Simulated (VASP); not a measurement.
# Hf2Si (Fd-3m) in VASP: further runs, part 2 of 2

VASP 6.6.1. Earlier steps stand in the parts before.

### 4 Single point, PBE

This run uses another cell than the first one, of 20.93 Å³/atom.

The input, INCAR:

```
SYSTEM = Hf2Si
ALGO     = Normal         ! electronic algorithm
EDIFF    = 1E-6           ! SCF threshold, eV
ENCUT    = 500            ! plane-wave cutoff, eV
GGA      = PE             ! functional
GGA_COMPAT= .FALSE.      
ISIF     = 2              ! what is computed and relaxed
ISMEAR   = 0              ! smearing method
LASPH    = .TRUE.         ! aspherical terms in the spheres
LCHARG   = .FALSE.        ! write CHGCAR
LREAL    = .FALSE.        ! projectors in reciprocal space
LWAVE    = .FALSE.        ! write WAVECAR
NBANDS   = 33             ! bands
NELM     = 120            ! most SCF steps
PREC     = Accurate       ! precision mode
SIGMA    = 0.1            ! smearing width, eV
```

The input, KPOINTS:

```
k-points
0
G
  8 8 8
  0 0 0
```

The input, POSCAR:

```
Hf2Si
1.0
    0.0000000000      3.9746471228      3.9746471228
    3.9746471228      0.0000000000      3.9746471228
    3.9746471228      3.9746471228      0.0000000000
Hf Si
4 2
Direct
    0.6250000000      0.6250000000      0.6250000000
    0.1250000000      0.6250000000      0.6250000000
    0.6250000000      0.6250000000      0.1250000000
    0.6250000000      0.1250000000      0.6250000000
    0.0000000000      0.0000000000      0.0000000000
    0.2500000000      0.2500000000      0.2500000000
```

Potentials or basis: VASP PAW PBE potentials, release 64 (Hf_pv, Si).

Started as:

```
$ cat potpaw_PBE.64/Hf_pv/POTCAR potpaw_PBE.64/Si/POTCAR > POTCAR
$ mpirun -np 1 vasp_std > vasp.out
```

OUTCAR:

```text
SYSTEM = Hf2Si
   EDIFF = 1E-6
   ENCUT = 500
   GGA = PE
   ISIF = 2
   ISMEAR = 0
   LASPH = .TRUE.
   LREAL = .FALSE.
   NELM = 120
   PREC = Accurate

 ion  position               nearest neighbor table
   1  0.625  0.625  0.625-   2 2.81   3 2.81   4 2.81   3 2.81   4 2.81   2 2.81   6 3.30   5 3.30
                             6 3.30   5 3.30   6 3.30   5 3.30
   2  0.125  0.625  0.625-   1 2.81   3 2.81   4 2.81   1 2.81   3 2.81   4 2.81   5 3.30   6 3.30
                             5 3.30   5 3.30   6 3.30   6 3.30
   3  0.625  0.625  0.125-   1 2.81   1 2.81   2 2.81   4 2.81   4 2.81   2 2.81   6 3.30   5 3.30
                             6 3.30   5 3.30   6 3.30   5 3.30
   4  0.625  0.125  0.625-   1 2.81   3 2.81   1 2.81   2 2.81   3 2.81   2 2.81   5 3.30   6 3.30
                             5 3.30   6 3.30   6 3.30   5 3.30
   5  0.000  0.000  0.000-   1 3.30   3 3.30   4 3.30   1 3.30   2 3.30   3 3.30   1 3.30   2 3.30
                             4 3.30   2 3.30   3 3.30   4 3.30
   6  0.250  0.250  0.250-   2 3.30   3 3.30   4 3.30   1 3.30   2 3.30   4 3.30   1 3.30   2 3.30
                             3 3.30   1 3.30   3 3.30   4 3.30

  LATTYP: Found a face centered cubic cell.
 ALAT       =     7.9492942456

  Lattice vectors:

 A1 = (   0.0000000000,   3.9746471228,   3.9746471228)
 A2 = (   3.9746471228,   0.0000000000,   3.9746471228)
 A3 = (   3.9746471228,   3.9746471228,   0.0000000000)

Analysis of symmetry for initial positions (statically):
=====================================================================
 Subroutine PRICEL returns:
 Original cell was already a primitive cell.

 Routine SETGRP: Setting up the symmetry group for a
 face centered cubic supercell.

 Subroutine GETGRP returns: Found 48 space group operations
 (whereof 24 operations were pure point group operations)
 out of a pool of 48 trial point group operations.

The static configuration has the point symmetry T_d .
 The point group associated with its full space group is O_h .

Analysis of symmetry for dynamics (positions and initial velocities):
[... 140 lines left out ...]
     AMIX_MAG =   1.60;   BMIX_MAG =  1.00
  volume/ion in A,a.u.               =      20.93       141.24
  Fermi-wavevector in a.u.,A,eV,Ry     =   1.188083  2.245151 19.205174  1.411540
  Thomas-Fermi vector in A             =   2.324220
   LORBIT       =      0    0 simple, 1 ext, 2 COOP (PROOUT), +10 PAW based schemes
   GGA     = PE    functional components
   LHFCALC =     F    Hartree Fock is set to
   AEXX    =    0.0000 exact exchange contribution
   IVDW    =     0    specifies the selected vdW correction
   LEPSILON=     F    determine dielectric tensor
   LRPA    =     F    only Hartree local field effects (RPA)
 non-spin polarized calculation
 Gauss-broadening in eV      SIGMA  =   0.10
  energy-cutoff  :      500.00
  volume of cell :      125.58
 maximum number of plane-waves:      3250
 NGX is ok and might be reduce to    42
   NGX = 21   NGY = 21   NGZ = 21

 number of electron      47.9999994 magnetization

 Free energy of the ion-electron system (eV)
  ---------------------------------------------------
  ext. energy  EPLUGINS =         0.00000000
  ---------------------------------------------------
  free energy    TOTEN  =       -47.32830202 eV

  energy without entropy =      -47.29366383  energy(sigma->0) =      -47.31098293

 E-fermi :   5.4103     XC(G=0): -10.9130

 val. band max:        5.3993567126   @ k =   0.3750   0.2500   0.1250
 cond. band min:       5.4184002049   @ k =   0.2500   0.2500   0.0000
 fundamental gap:      0.0190434923
 Fermi energy:         5.4102905515

 k-point     1 :       0.0000    0.0000    0.0000
  band No.  band energies     occupation
      1     -26.2163      2.00000
      2     -25.4603      2.00000
      3     -25.4603      2.00000
      4     -25.4603      2.00000
      5     -25.2252      2.00000
      6     -25.2252      2.00000
[... 853 lines left out ...]
     32       8.0483      0.00000
     33       8.3743      0.00000

 [... further k-points ...]
[... 5 lines left out ...]
  --------------------------------------------------------------------------------------
  -------------------------------------------------------------------------------------
  Total       -0.2822918     -0.2822918     -0.2822918      0.0000000     -0.0000000      0.0000000
  in kB       -3.6014974     -3.6014974     -3.6014974      0.0000000     -0.0000000      0.0000000
  external PRESSURE =      -3.6014974 kB  Pullay stress =       0.0000000 kB

 VOLUME and BASIS-vectors are now :
 -----------------------------------------------------------------------------
  energy-cutoff  :      500.00
  volume of cell :      125.58
      direct lattice vectors                 reciprocal lattice vectors
     0.000000000  3.974647123  3.974647123    -0.125797331  0.125797331  0.125797331
     3.974647123  0.000000000  3.974647123     0.125797331 -0.125797331  0.125797331
     3.974647123  3.974647123  0.000000000     0.125797331  0.125797331 -0.125797331

 POSITION                                       TOTAL-FORCE (eV/Angst)
 -----------------------------------------------------------------------------------
      4.96831      4.96831      4.96831        -0.000000      0.000000     -0.000000
      4.96831      2.98099      2.98099        -0.000000      0.000000     -0.000000
      2.98099      2.98099      4.96831        -0.000000      0.000000     -0.000000
      2.98099      4.96831      2.98099        -0.000000      0.000000     -0.000000
      0.00000      0.00000      0.00000         0.000000      0.000000      0.000000
      1.98732      1.98732      1.98732        -0.000000     -0.000000     -0.000000
 -----------------------------------------------------------------------------------
    total drift:                                0.000000      0.000000      0.000000

  FREE ENERGIE OF THE ION-ELECTRON SYSTEM (eV)
  ---------------------------------------------------
  free  energy   TOTEN  =       -47.3283020249 eV

  energy  without entropy=      -47.2936638256  energy(sigma->0) =      -47.31098293
```

OSZICAR:

```text
N       E                     dE             d eps       ncg     rms          rms(c)
DAV:   1     0.188378931601E+03    0.18838E+03   -0.24656E+04  1922   0.130E+03
DAV:   2    -0.358815377186E+02   -0.22426E+03   -0.21238E+03  2201   0.323E+02
DAV:   3    -0.484114708544E+02   -0.12530E+02   -0.11784E+02  2625   0.469E+01
DAV:   4    -0.486715691661E+02   -0.26010E+00   -0.25719E+00  2420   0.721E+00
DAV:   5    -0.486781331653E+02   -0.65640E-02   -0.65528E-02  2577   0.103E+00    0.825E+01
DAV:   6    -0.476368558534E+02    0.10413E+01   -0.75403E-01  2370   0.474E+00    0.455E+01
DAV:   7    -0.473351165160E+02    0.30174E+00   -0.11282E+00  2348   0.549E+00    0.449E+00
DAV:   8    -0.473290961510E+02    0.60204E-02   -0.12132E-01  2299   0.159E+00    0.922E-01
DAV:   9    -0.473283995886E+02    0.69656E-03   -0.47529E-03  2433   0.304E-01    0.263E-01
DAV:  10    -0.473283121828E+02    0.87406E-04   -0.75763E-04  2425   0.958E-02    0.156E-01
DAV:  11    -0.473283065655E+02    0.56174E-05   -0.12243E-04  2385   0.389E-02    0.641E-02
DAV:  12    -0.473283020389E+02    0.45266E-05   -0.16375E-05  2138   0.136E-02    0.150E-02
DAV:  13    -0.473283020249E+02    0.13973E-07   -0.90749E-07  1647   0.443E-03
   1 F= -.47328302E+02 E0= -.47310983E+02  d E =-.346382E-01
```

Run time: 75 s. Hardware: 1 thread of Intel Xeon 6975P-C (Granite Rapids), shared host; peak memory 0.28 GiB.

What came out:

| Quantity | Value |
| --- | --- |
| Free energy | -47.3283 eV |
| Pressure | -0.4 GPa |
| Band gap on the k mesh | zero (bands 24 and 25 overlap by 0.95 eV) |

Caveat: spin-orbit coupling is left out, which moves the levels of the heavy elements.

### 5 Relaxation of cell and atoms, PBE

The input, INCAR:

```
PREC = Accurate
ENCUT = 500
EDIFF = 1E-7
ISMEAR = 0
SIGMA = 0.1
LREAL = False
LASPH = True
NELM = 120
ALGO = Normal
ISIF = 3
LWAVE = False
LCHARG = False
GGA = PE
IBRION = 2
NSW = 90
EDIFFG = -0.04
GGA_COMPAT = False
NELMIN = 4
```

The input, KPOINTS:

```
regular mesh
0
Gamma
  4 4 4
```

The input, POSCAR:

```
Hf2Si
1.0
    0.0000000000      3.7934873300      3.7934873300
    3.7934873300      0.0000000000      3.7934873300
    3.7934873300      3.7934873300      0.0000000000
Hf Si
4 2
Direct
    0.1250000000      0.1250000000      0.1250000000
    0.6250000000      0.1250000000      0.1250000000
    0.1250000000      0.1250000000      0.6250000000
    0.1250000000      0.6250000000      0.1250000000
    0.5000000000      0.5000000000      0.5000000000
    0.7500000000      0.7500000000      0.7500000000
```

Started as:

```
$ cat potpaw_PBE.64/Hf_pv/POTCAR potpaw_PBE.64/Si/POTCAR > POTCAR
$ mpirun -np 1 vasp_std > vasp.out
```

It took 50 s on 1 thread of Intel Xeon 6975P-C (Granite Rapids), shared host; peak memory 0.24 GiB.

The run converged. Its results:

```yaml
Free_energy: -47.2922 eV
Relaxed_volume: 20.63 Å³/atom
Relaxed_cell: a = 5.594 Å, b = 5.594 Å, c = 5.594 Å, α = 60.00°, β = 60.00°, γ = 60.00°
Space_group_after_relaxing_to_0.1_Å: Fd-3m (No. 227)
Energy_gained_by_relaxing: 90.4 meV/atom
Ionic_steps: 3
Pressure_after_relaxing: 0.0 GPa
Band_gap_on_the_k_mesh: zero (bands 24 and 25 overlap by 0.61 eV)
```

The path:
| step | energy change (eV) | largest force (eV/Å) | pressure (GPa) | volume (Å³) |
| --- | --- | --- | --- | --- |
| 1 | 0.0000 | 0.0000 | 13.69 | 109.18 |
| 2 | -0.3078 | 0.0000 | -5.95 | 135.64 |
| 3 | -0.5423 | 0.0000 | 0.04 | 123.78 |

Final structure:
```xyz
6
Lattice="0.0000 3.9556 3.9556 3.9556 0.0000 3.9556 3.9556 3.9556 0.0000" Properties=species:S:1:pos:R:3 pbc="T T T"
Hf    0.9889    0.9889    0.9889
Hf    0.9889    2.9667    2.9667
Hf    2.9667    2.9667    0.9889
Hf    2.9667    0.9889    2.9667
Si    3.9556    3.9556    3.9556
Si    5.9334    5.9334    5.9334
```

Levels at points of the mesh, in eV from the Fermi level:
| k point | band 21 | band 22 | band 23 | band 24 | band 25 | band 26 | band 27 | band 28 |
| --- | --- | --- | --- | --- | --- | --- | --- | --- |
| (0.00, 0.00, 0.00) | -2.62 | -0.61 | -0.61 | -0.61 | -0.61 | -0.61 | 1.77 | 3.41 |
| (0.50, 0.00, 0.00) | -1.08 | -1.08 | -0.23 | -0.02 | 0.70 | 0.70 | 1.04 | 1.04 |
| (0.50, 0.50, 0.00) | -1.35 | -1.35 | 0.00 | 0.00 | 1.06 | 1.06 | 1.25 | 1.29 |

Caveat: spin-orbit coupling is left out, which moves the levels of the heavy elements.

### 6 The runs side by side

| task | cell | k mesh | gap on the mesh (eV) | pressure (GPa) |
| --- | --- | --- | --- | --- |
| single point | a = 5.365 Å, angles 60.0°, 6 atoms | 4 × 4 × 4 | none | 13.7 |
| single point | a = 5.611 Å, angles 60.0°, 6 atoms | 4 × 4 × 4 | none | -0.6 |
| single point | a = 5.621 Å, angles 60.0°, 6 atoms | 8 × 8 × 8 | none | -0.4 |
| relaxation of cell and atoms | relaxed from a = 5.365 Å, angles 60.0°, 6 atoms | 4 × 4 × 4 | none | 0.0 |

Alike in all rows: level PBE; potentials or basis VASP PAW PBE potentials, release 64 (Hf_pv, Si); no spin polarisation; cutoff (eV) 500; smearing gaussian 0.1 eV.

Caveats: spin-orbit coupling is left out, which moves the levels of the heavy elements; the cell stands under pressure (at least some runs).

Total energies depend on the potentials used, so only differences within one code and one set of settings carry meaning.
